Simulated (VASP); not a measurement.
Wanted: the native input for a VASP 6.6.1 run.

- Task: single point
- Functional: PBE
- Dispersion: D3(BJ)
- Potentials or basis: VASP PAW PBE potentials, release 64 (Ga_d, As, O, C)
- Cutoff: 520 eV
- k mesh: 7 × 5 × 1
- Occupations: gaussian, width 0.05 eV
- Spin: no spin polarisation
- Dipole correction: yes
- Further INCAR settings: ALGO = Normal; EDIFF = 1e-06; NBANDS = 42

The structure of Ga3As3CO lies in POSCAR:

```
Ga3As3CO
1.0
    4.0137031111      0.0000000000      0.0000000000
    0.0000000000      5.6762333751      0.0000000000
    0.0000000000      0.0000000000     23.3352699083
Ga As O C
3 3 1 1
Direct
    0.5000000000      0.5000000000      0.1714143447
    0.0000000000      0.0653835255      0.2680035048
    0.5000000000      0.4894639609      0.3228546357
    0.0000000000      0.2500000000      0.1714143447
    0.5000000000      0.8102208698      0.2504948966
    0.0000000000      0.2887573198      0.3593388866
    0.3333333333      0.7887573198      0.4964703624
    0.3333333333      0.7887573198      0.5457519865
```

The input as run:

INCAR

```
SYSTEM = Ga3As3CO
PREC = Accurate ; ENCUT = 520
EDIFF = 1E-6 ; ISMEAR = 0
SIGMA = 0.05 ; LREAL = .False.
LASPH = .True. ; NELM = 80
ALGO = Normal ; ISIF = 2
LWAVE = .False. ; LCHARG = .False.
LDIPOL = .True. ; IDIPOL = 3
DIPOL = 0.5 0.5 0.323 ; GGA = PE
IVDW = 12 ; NBANDS = 42
```

KPOINTS

```
regular mesh
0
Gamma
  7 5 1
  0 0 0
```

Potentials or basis: VASP PAW PBE potentials, release 64 (Ga_d, As, O, C).

Launch:

```sh
$ cat potpaw_PBE.64/Ga_d/POTCAR potpaw_PBE.64/As/POTCAR potpaw_PBE.64/O/POTCAR potpaw_PBE.64/C/POTCAR > POTCAR
$ mpirun -np 1 vasp_std > vasp.out
```

Results of the run:

| Item | Value |
| --- | --- |
| Largest force | 1.107 eV/Å |
| Band gap on the k mesh | 0.40 eV (least direct gap 0.75 eV) |
| Dispersion energy per atom | -0.157 eV |

It took 17 min on 1 thread of Intel(R) Xeon(R) Platinum 8259CL CPU @ 2.50GHz (Skylake/Cascade Lake), on a shared host, peak memory 0.74 GiB.
